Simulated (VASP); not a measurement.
Write the native input for VASP 6.6.1 that does the following.

| Item | Value |
| --- | --- |
| Task | single point |
| Functional | LDA |
| Potentials or basis | VASP PAW LDA potentials, release 64 (Y_sv) |
| Cutoff | 500 eV |
| k mesh | 14 × 14 × 14 |
| Occupations | fermi-dirac, width 0.05 eV |
| Spin | no spin polarisation |
| Dipole correction | no |
| Further INCAR settings | ALGO = Normal; EDIFF = 1e-06; NBANDS = 12 |

The structure of Y lies in POSCAR:

```
Y
1.0
   -1.6492616208      1.6492616208      1.6492616208
    1.6492616208     -1.6492616208      1.6492616208
    1.6492616208      1.6492616208     -1.6492616208
Y
1
Direct
    0.0000000000      0.0000000000      0.0000000000
```

This isn't the form of Y at room conditions, which is hcp.

These files were run (other wordings do the same):

INCAR

```
PREC     = Accurate       # precision mode
ENCUT    = 500            # plane-wave cutoff, eV
EDIFF    = 1E-6           # SCF threshold, eV
ISMEAR   = -1             # smearing method
SIGMA    = 0.05           # smearing width, eV
LREAL    = False          # projectors in reciprocal space
LASPH    = True           # aspherical terms in the spheres
NELM     = 120            # most SCF steps
ALGO     = Normal         # electronic algorithm
ISIF     = 2              # what is computed and relaxed
LWAVE    = False          # write WAVECAR
LCHARG   = False          # write CHGCAR
NBANDS   = 12             # bands
GGA_COMPAT= False
```

KPOINTS

```
Automatic mesh
0
Gamma
  14 14 14
```

Potentials or basis: VASP PAW LDA potentials, release 64 (Y_sv).

Launch:

```bash
$ cat potpaw_LDA.64/Y_sv/POTCAR > POTCAR
$ mpirun -np 1 vasp_std > vasp.out
```

Results of the run:

| Item | Value |
| --- | --- |
| Pressure | 47.4 GPa |
| Band gap on the k mesh | zero (an odd number of electrons rules out a gap without spin polarisation) |

Caveat: the cell stands under pressure.

Run time: 34 s on 1 thread of Intel Xeon 8259CL, with other jobs on the host, peak memory 0.13 GiB.
